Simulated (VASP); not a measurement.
Set up this calculation in VASP 6.6.1, as the native input.

* Task: single point
* Functional: PBEsol
* Potentials or basis: VASP PAW PBE potentials, release 64 (Si, Mo_sv)
* Cutoff: 500 eV
* k mesh: 4 × 4 × 4
* Occupations: gaussian, width 0.1 eV
* Spin: no spin polarisation
* Dipole correction: no
* Further INCAR settings: ALGO = Normal; EDIFF = 1e-06; NBANDS = 56

The structure of SiMo3 lies in POSCAR:

```
SiMo3
1.0
    4.8890000000      0.0000000000      0.0000000000
    0.0000000000      4.8890000000      0.0000000000
    0.0000000000      0.0000000000      4.8890000000
Si Mo
2 6
Direct
    0.0000000000      0.0000000000      0.0000000000
    0.5000000000      0.5000000000      0.5000000000
    0.2500000000      0.0000000000      0.5000000000
    0.5000000000      0.7500000000      0.0000000000
    0.7500000000      0.0000000000      0.5000000000
    0.5000000000      0.2500000000      0.0000000000
    0.0000000000      0.5000000000      0.7500000000
    0.0000000000      0.5000000000      0.2500000000
```

The input as run:

INCAR

```
ALGO = Normal
EDIFF = 1E-6
ENCUT = 500
GGA = PS
GGA_COMPAT = False
ISIF = 2
ISMEAR = 0
LASPH = True
LCHARG = False
LREAL = False
LWAVE = False
NBANDS = 56
NELM = 120
PREC = Accurate
SIGMA = 0.1
```

KPOINTS

```
k-points
0
Gamma
  4 4 4
```

Potentials or basis: VASP PAW PBE potentials, release 64 (Si, Mo_sv).

Command:

```bash
$ cat potpaw_PBE.64/Si/POTCAR potpaw_PBE.64/Mo_sv/POTCAR > POTCAR
$ mpirun -np 1 vasp_std > vasp.out
```

Results of the run:

```
Pressure               : -2.9 GPa
Band gap on the k mesh : zero (bands 46 and 47 overlap by 2.43 eV)
```

Caveat: the PAW data sets were made with another functional, which shifts forces and pressure a little.

Wall time 100 s on 1 thread of Intel(R) Xeon(R) Processor (Emerald Rapids), on a shared host, peak memory 0.22 GiB.
